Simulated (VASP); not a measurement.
# TlB: relaxation of cell and atoms with PBE

The system is TlB.

```xyz
2
Lattice="0.0000 2.6236 2.6236 2.6236 0.0000 2.6236 2.6236 2.6236 0.0000" Properties=species:S:1:pos:R:3 pbc="T T T"
Tl    0.0000    0.0000    0.0000
B     2.6236    2.6236    2.6236
```

| Property | Result |
| --- | --- |
| Program | VASP 6.6.1 |
| Task | relaxation of cell and atoms |
| Functional | PBE |
| Potentials or basis | VASP PAW PBE potentials, release 64 (Tl_d, B) |
| Cutoff | 600 eV |
| k mesh | 18 × 18 × 18 |
| Occupations | gaussian, width 0.1 eV |
| Spin | no spin polarisation |
| Dipole correction | no |
| Further INCAR settings | ALGO = Normal; EDIFF = 1e-06; IBRION = 2; EDIFFG = -0.01; NSW = 100; ISIF = 3 |

```
Relaxed volume                        : 17.41 Å³/atom
Relaxed cell                          : a = 3.665 Å, b = 3.665 Å, c = 3.665 Å, α = 60.00°, β = 60.00°, γ = 60.00°
Space group after relaxing (to 0.1 Å) : Fm-3m (No. 225)
Energy gained by relaxing             : 4.3 meV/atom
Ionic steps                           : 3
Pressure after relaxing               : 0.1 GPa
Band gap on the k mesh                : zero (bands 8 and 9 overlap by 5.08 eV)
```

The path:
| step | energy change (eV) | largest force (eV/Å) | pressure (GPa) | volume (Å³) |
| --- | --- | --- | --- | --- |
| 1 | 0.0000 | 0.0000 | -2.06 | 36.12 |
| 2 | -0.0085 | 0.0000 | -0.16 | 34.92 |
| 3 | -0.0085 | 0.0000 | 0.09 | 34.82 |

Final structure:
```
Tl B
1.0
     0.00000    2.59185    2.59185
     2.59185    0.00000    2.59185
     2.59185    2.59185    0.00000
Tl B
1 1
Cartesian
  0.0000 0.0000 0.0000
  2.5919 2.5919 2.5919
```

Levels at points of the mesh, in eV from the Fermi level:
| k point | band 4 | band 5 | band 6 | band 7 | band 8 | band 9 | band 10 | band 11 | band 12 |
| --- | --- | --- | --- | --- | --- | --- | --- | --- | --- |
| (0.00, 0.00, 0.00) | -11.27 | -11.19 | -11.19 | 1.27 | 1.27 | 1.27 | 3.60 | 10.26 | 11.15 |
| (0.50, 0.00, 0.00) | -10.96 | -10.96 | -7.11 | -6.85 | 2.47 | 2.47 | 4.76 | 5.87 | 5.87 |
| (0.50, 0.50, 0.00) | -10.87 | -10.87 | -5.70 | -4.33 | -1.09 | -1.09 | -1.02 | 6.87 | 10.70 |

Wall time 120 s on 1 thread of Intel(R) Xeon(R) Platinum 8488C (Sapphire Rapids), on a shared host, peak memory 0.27 GiB.

Caveat: spin-orbit coupling is left out, which moves the levels of the heavy elements.
